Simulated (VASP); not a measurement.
# K (Im-3m) in VASP: notebook

K is run at these levels: PBEsol; tasks: single point, relaxation of cell and atoms.

All numbers are computed with VASP 6.6.1; they aren't measurements. Logs are shortened: lines on timing, memory, paths and dates and some standing lists are left out, and cuts for length are marked.

## (1) The cell of the first run

The structure is cubic, space group Im-3m (No. 229). Conventional cell: a = 5.225 Å, b = 5.225 Å, c = 5.225 Å, α = 90.00°, β = 90.00°, γ = 90.00°.

## (2) Single point, PBEsol

The input, INCAR:

```
SYSTEM = K
PREC = Accurate
ENCUT = 500
EDIFF = 1E-6
ISMEAR = 0
SIGMA = 0.05
LREAL = .FALSE.
LASPH = .TRUE.
NELM = 120
ALGO = Normal
ISIF = 2
LWAVE = .FALSE.
LCHARG = .FALSE.
GGA = PS
NBANDS = 10
GGA_COMPAT = .FALSE.
```

The input, KPOINTS:

```
Automatic mesh
0
G
  7 7 7
  0 0 0
```

The input, POSCAR:

```
K
1.0
   -2.6125000000      2.6125000000      2.6125000000
    2.6125000000     -2.6125000000      2.6125000000
    2.6125000000      2.6125000000     -2.6125000000
K
1
Direct
    0.0000000000      0.0000000000      0.0000000000
```

Potentials or basis: VASP PAW PBE potentials, release 64 (K_sv).

Started as:

```bash
$ cat potpaw_PBE.64/K_sv/POTCAR > POTCAR
$ mpirun -np 1 vasp_std > vasp.out
```

OUTCAR:

```text
SYSTEM = K
   PREC = Accurate
   ENCUT = 500
   EDIFF = 1E-6
   ISMEAR = 0
   LREAL = .FALSE.
   LASPH = .TRUE.
   NELM = 120
   ISIF = 2
   GGA = PS

 ion  position               nearest neighbor table
   1  0.000  0.000  0.000-

  LATTYP: Found a body centered cubic cell.
 ALAT       =     5.2250000000

  Lattice vectors:

 A1 = (  -2.6125000000,   2.6125000000,   2.6125000000)
 A2 = (   2.6125000000,  -2.6125000000,   2.6125000000)
 A3 = (   2.6125000000,   2.6125000000,  -2.6125000000)

Analysis of symmetry for initial positions (statically):
=====================================================================
 Subroutine PRICEL returns:
 Original cell was already a primitive cell.

 Routine SETGRP: Setting up the symmetry group for a
 body centered cubic supercell.

 Subroutine GETGRP returns: Found 48 space group operations
 (whereof 48 operations were pure point group operations)
 out of a pool of 48 trial point group operations.

The static configuration has the point symmetry O_h .

Analysis of symmetry for dynamics (positions and initial velocities):
=====================================================================
 Subroutine PRICEL returns:
 Original cell was already a primitive cell.

 Routine SETGRP: Setting up the symmetry group for a
 body centered cubic supercell.

 Subroutine GETGRP returns: Found 48 space group operations
 (whereof 48 operations were pure point group operations)
 out of a pool of 48 trial point group operations.

The dynamic configuration has the point symmetry O_h .

 Subroutine INISYM returns: Found 48 space group operations
 (whereof 48 operations are pure point group operations),
 and found     1 'primitive' translations

----------------------------------------------------------------------------------------

                                     Primitive cell

  volume of cell :      71.3229

  direct lattice vectors                    reciprocal lattice vectors
    -2.612500000  2.612500000  2.612500000     0.000000000  0.191387560  0.191387560
     2.612500000 -2.612500000  2.612500000     0.191387560  0.000000000  0.191387560
     2.612500000  2.612500000 -2.612500000     0.191387560  0.191387560  0.000000000

  length of vectors
     4.524982735  4.524982735  4.524982735     0.270662883  0.270662883  0.270662883

  position of ions in fractional coordinates (direct lattice)
     0.000000000  0.000000000  0.000000000

  ion indices of the primitive-cell ions
   primitive index   ion index
                 1           1

----------------------------------------------------------------------------------------

 KPOINTS: Automatic mesh

Automatic generation of k-mesh.
 Grid dimensions read from file:
 generate k-points for:    7    7    7

 Generating k-lattice:

  Cartesian coordinates                     Fractional coordinates (reciprocal lattice)
     0.000000000  0.027341080  0.027341080     0.142857143  0.000000000  0.000000000
     0.027341080  0.000000000  0.027341080     0.000000000  0.142857143  0.000000000
     0.027341080  0.027341080  0.000000000     0.000000000  0.000000000  0.142857143

  Length of vectors
     0.038666126  0.038666126  0.038666126

  Shift w.r.t. Gamma in fractional coordinates (k-lattice)
     0.000000000  0.000000000  0.000000000

 Subroutine IBZKPT returns following result:
 ===========================================

 Found     20 irreducible k-points:

 Following reciprocal coordinates:
            Coordinates               Weight
  0.000000  0.000000  0.000000      1.000000
  0.142857  0.000000  0.000000     12.000000
  0.285714  0.000000  0.000000     12.000000
  0.428571  0.000000  0.000000     12.000000
  0.142857  0.142857  0.000000     24.000000
  0.285714  0.142857  0.000000     48.000000
[... 12 lines left out ...]
 -0.428571 -0.428571  0.285714      8.000000
 -0.428571  0.428571  0.428571      6.000000
   k-points           NKPTS =     20   k-points in BZ     NKDIM =     20   number of bands    NBANDS=     10
   number of dos      NEDOS =    301   number of ions     NIONS =      1
   total plane-waves  NPLWV =  46656
   dimension x,y,z NGX =    36 NGY =   36 NGZ =   36
   dimension x,y,z NGXF=    72 NGYF=   72 NGZF=   72
   ions per type =               1
   NGX,Y,Z   is equivalent  to a cutoff of  13.23, 13.23, 13.23 a.u.
   NGXF,Y,Z  is equivalent  to a cutoff of  26.45, 26.45, 26.45 a.u.
 SYSTEM =  K
   PREC   = accura    normal or accurate (medium, high low for compatibility)
   ISTART =      0    job   : 0-new  1-cont  2-samecut
   ICHARG =      2    charge: 1-file 2-atom 10-const
   ISPIN  =      1    spin polarized calculation?
   LNONCOLLINEAR =      F non collinear calculations
   LSORBIT =      F    spin-orbit coupling
   LASPH  =      T    aspherical Exc in radial PAW
   ENCUT  =  500.0 eV  36.75 Ry    6.06 a.u.   8.25  8.25  8.25*2*pi/ulx,y,z
   NELM   =    120;   NELMIN=  2; NELMDL= -5     # of ELM steps
   EDIFF  = 0.1E-05   stopping-criterion for ELM
   LREAL  =      F    real-space projection
   EDIFFG = 0.1E-04   stopping-criterion for IOM
   NSW    =      0    number of steps for IOM
   IBRION =     -1    ionic relax: 0-MD 1-quasi-New 2-CG
   NFREE  =      0    steps in history (QN), initial steepest desc. (CG)
   ISIF   =      2    stress and relaxation
   ISYM   =      2    0-nonsym 1-usesym 2-fastsym
   POTIM  = 0.5000    time-step for ionic-motion
   TEBEG  =    0.0;   TEEND  =   0.0 temperature during run
   PSTRESS=    0.0 pullay stress
   NELECT =       9.0000    total number of electrons
   NUPDOWN=      -1.0000    fix difference up-down
   EMIN   =  10.00;   EMAX   =-10.00  energy-range for DOS
   EFERMI =   0.00;   METHOD = LEGACY
   ISMEAR =     0;   SIGMA  =   0.05  broadening in eV -4-tet -1-fermi 0-gaus
   EFERMI_NEDOS =   21; number of points for ismear=-14 and -15
   IALGO  =     38    algorithm
   IMIX   =      4    mixing-type and parameters
     AMIX     =   0.40;   BMIX     =  1.00
     AMIX_MAG =   1.60;   BMIX_MAG =  1.00
  volume/ion in A,a.u.               =      71.32       481.31
  Fermi-wavevector in a.u.,A,eV,Ry     =   0.821131  1.551714  9.173822  0.674257
  Thomas-Fermi vector in A             =   1.932236
   LORBIT       =      0    0 simple, 1 ext, 2 COOP (PROOUT), +10 PAW based schemes
   GGA     = PS    functional components
   LHFCALC =     F    Hartree Fock is set to
   AEXX    =    0.0000 exact exchange contribution
   IVDW    =     0    specifies the selected vdW correction
   LEPSILON=     F    determine dielectric tensor
   LRPA    =     F    only Hartree local field effects (RPA)
 non-spin polarized calculation
 Gauss-broadening in eV      SIGMA  =   0.05
  energy-cutoff  :      500.00
  volume of cell :       71.32
 maximum number of plane-waves:      1865
 NGX is ok and might be reduce to    36

 number of electron       9.0000000 magnetization

 Free energy of the ion-electron system (eV)
  ---------------------------------------------------
  ext. energy  EPLUGINS =         0.00000000
  ---------------------------------------------------
  free energy    TOTEN  =        -1.13514466 eV

  energy without entropy =       -1.13341626  energy(sigma->0) =       -1.13428046

 E-fermi :  -0.1471     XC(G=0):  -5.7734

 val. band max:       -0.1795568448   @ k =  -0.2857   0.4286   0.1429
 cond. band min:       0.0234310727   @ k =  -0.4286   0.4286   0.1429
 fundamental gap:      0.2029879175
 Fermi energy:        -0.1471017704

 k-point     1 :       0.0000    0.0000    0.0000
  band No.  band energies     occupation
      1     -32.0748      2.00000
      2     -15.5822      2.00000
      3     -15.5822      2.00000
      4     -15.5822      2.00000
      5      -2.3032      2.00000
      6       4.2250      0.00000
      7       4.2250      0.00000
      8       4.2250      0.00000
      9       5.1645      0.00000
     10       5.1645      0.00000

 k-point     2 :       0.1429    0.0000    0.0000
  band No.  band energies     occupation
      1     -32.0739      2.00000
      2     -15.5969      2.00000
      3     -15.5871      2.00000
      4     -15.5822      2.00000
      5      -2.0447      2.00000
      6       3.7683      0.00000
      7       3.9239      0.00000
      8       4.4345      0.00000
      9       4.9132      0.00000
     10       5.1131      0.00000

 k-point     3 :       0.2857    0.0000    0.0000
  band No.  band energies     occupation
      1     -32.0719      2.00000
      2     -15.6294      2.00000
      3     -15.5979      2.00000
      4     -15.5822      2.00000
      5      -1.3046      2.00000
      6       2.5224      0.00000
      7       3.4228      0.00000
      8       5.0072      0.00000
      9       5.0447      0.00000
     10       5.1522      0.00000

 k-point     4 :       0.4286    0.0000    0.0000
  band No.  band energies     occupation
      1     -32.0702      2.00000
      2     -15.6550      2.00000
      3     -15.6066      2.00000
      4     -15.5821      2.00000
      5      -0.1925      1.80060
      6       1.1638      0.00000
      7       3.1137      0.00000
      8       4.8926      0.00000
      9       5.4895      0.00000
     10       6.0014      0.00000

 k-point     5 :       0.1429    0.1429    0.0000
  band No.  band energies     occupation
      1     -32.0724      2.00000
      2     -15.6191      2.00000
      3     -15.5928      2.00000
      4     -15.5856      2.00000
      5      -1.5447      2.00000
      6       3.0595      0.00000
      7       3.3617      0.00000
      8       4.7670      0.00000
      9       4.7718      0.00000
     10       5.4045      0.00000

 k-point     6 :       0.2857    0.1429    0.0000
  band No.  band energies     occupation
      1     -32.0706      2.00000
      2     -15.6435      2.00000
      3     -15.6058      2.00000
      4     -15.5869      2.00000
      5      -0.6124      2.00000
      6       1.9172      0.00000
      7       2.8767      0.00000
      8       4.7625      0.00000
      9       5.2026      0.00000
     10       5.6322      0.00000
[... 131 lines left out ...]
 k-point    17 :      -0.2857    0.2857    0.2857
  band No.  band energies     occupation
      1     -32.0693      2.00000
      2     -15.6274      2.00000
      3     -15.6151      2.00000
      4     -15.6151      2.00000
      5      -0.3947      2.00000
      6       2.4609      0.00000
      7       3.4001      0.00000
      8       3.4001      0.00000
      9       4.5719      0.00000
     10       5.3398      0.00000

 k-point    18 :      -0.4286    0.4286    0.2857
  band No.  band energies     occupation
      1     -32.0678      2.00000
      2     -15.6428      2.00000
      3     -15.6245      2.00000
      4     -15.6164      2.00000
      5       0.5873      0.00000
      6       1.6578      0.00000
      7       3.1251      0.00000
      8       3.3204      0.00000
      9       4.3731      0.00000
     10       5.9932      0.00000

 k-point    19 :      -0.4286   -0.4286    0.2857
  band No.  band energies     occupation
      1     -32.0672      2.00000
      2     -15.6383      2.00000
      3     -15.6383      2.00000
      4     -15.6189      2.00000
      5       1.3453      0.00000
      6       1.3453      0.00000
      7       2.4642      0.00000
      8       3.9797      0.00000
      9       3.9797      0.00000
     10       5.8639      0.00000

 k-point    20 :      -0.4286    0.4286    0.4286
  band No.  band energies     occupation
      1     -32.0665      2.00000
      2     -15.6368      2.00000
      3     -15.6344      2.00000
      4     -15.6344      2.00000
      5       1.2581      0.00000
      6       1.6608      0.00000
      7       3.4187      0.00000
      8       3.4187      0.00000
      9       3.4356      0.00000
     10       6.1753      0.00000

------------------------ aborting loop because EDIFF is reached ----------------------------------------

  FORCE on cell =-STRESS in cart. coord.  units (eV):
  Direction    XX          YY          ZZ          XY          YZ          ZX
  --------------------------------------------------------------------------------------
  -------------------------------------------------------------------------------------
  Total       -0.0173589     -0.0173589     -0.0173589      0.0000000      0.0000000     -0.0000000
  in kB       -0.3899446     -0.3899446     -0.3899446      0.0000000      0.0000000     -0.0000000
  external PRESSURE =      -0.3899446 kB  Pullay stress =       0.0000000 kB

 VOLUME and BASIS-vectors are now :
 -----------------------------------------------------------------------------
  energy-cutoff  :      500.00
  volume of cell :       71.32
      direct lattice vectors                 reciprocal lattice vectors
    -2.612500000  2.612500000  2.612500000     0.000000000  0.191387560  0.191387560
     2.612500000 -2.612500000  2.612500000     0.191387560  0.000000000  0.191387560
     2.612500000  2.612500000 -2.612500000     0.191387560  0.191387560  0.000000000

 POSITION                                       TOTAL-FORCE (eV/Angst)
 -----------------------------------------------------------------------------------
      0.00000      0.00000      0.00000         0.000000     -0.000000      0.000000
 -----------------------------------------------------------------------------------
    total drift:                               -0.000000      0.000000      0.000000

  FREE ENERGIE OF THE ION-ELECTRON SYSTEM (eV)
  ---------------------------------------------------
  free  energy   TOTEN  =        -1.1351446588 eV

  energy  without entropy=       -1.1334162616  energy(sigma->0) =       -1.13428046
```

It took 22 s on 1 thread of Intel Xeon Platinum 8259CL at 2.50GHz (Skylake/Cascade Lake), shared host; peak memory 0.19 GiB.

What came out:

```yaml
Free_energy: -1.1351 eV
Pressure: 0.0 GPa
Band_gap_on_the_k_mesh: zero (an odd number of electrons rules out a gap without spin polarisation)
```

Caveat: the PAW data sets were made with another functional, which shifts forces and pressure a little.

## (3) Relaxation of cell and atoms, PBEsol

The input, INCAR:

```
SYSTEM = K
  PREC = Accurate
  ENCUT = 500
  EDIFF = 1E-7
  ISMEAR = 0
  SIGMA = 0.05
  LREAL = .False.
  LASPH = .True.
  NELM = 120
  ALGO = Normal
  ISIF = 3
  LWAVE = .False.
  LCHARG = .False.
  GGA = PS
  IBRION = 2
  NSW = 50
  EDIFFG = -0.01
  GGA_COMPAT = .False.
  NELMIN = 4
```

The input, KPOINTS:

```
Automatic mesh
0
Gamma
  7 7 7
  0 0 0
```

POSCAR is that of step 2.

Potentials or basis: VASP PAW PBE potentials, release 64 (K_sv).

Started as:

```bash
$ cat potpaw_PBE.64/K_sv/POTCAR > POTCAR
$ mpirun -np 1 vasp_std > vasp.out
```

It took 38 s on 1 thread of Intel Xeon Platinum 8259CL at 2.50GHz (Skylake/Cascade Lake), shared host; peak memory 0.2 GiB.

The run converged. Its results:

| Item | Value |
| --- | --- |
| Free energy | -1.1352 eV |
| Relaxed volume | 70.85 Å³/atom |
| Relaxed cell | a = 4.515 Å, b = 4.515 Å, c = 4.515 Å, α = 109.47°, β = 109.47°, γ = 109.47° |
| Space group after relaxing (to 0.1 Å) | Im-3m (No. 229) |
| Energy gained by relaxing | 0.1 meV/atom |
| Ionic steps | 3 |
| Pressure after relaxing | 0.0 GPa |
| Band gap on the k mesh | zero (an odd number of electrons rules out a gap without spin polarisation) |

Final structure:
```yaml
crystal:
  lattice:
    - [-2.60669, 2.60669, 2.60669]
    - [2.60669, -2.60669, 2.60669]
    - [2.60669, 2.60669, -2.60669]
  atoms:
    - { symbol: K, position: [0.00000, 0.00000, 0.00000] }
```

Levels at points of the mesh, in eV from the Fermi level:
```
           k point  band 2  band 3  band 4  band 5  band 6  band 7  band 8
(0.00, 0.00, 0.00)  -15.43  -15.43  -15.43   -2.17    4.38    4.38    4.38
```

Caveat: the PAW data sets were made with another functional, which shifts forces and pressure a little.

The gap in the log of VASP goes by the Fermi energy; the results here count the filled bands.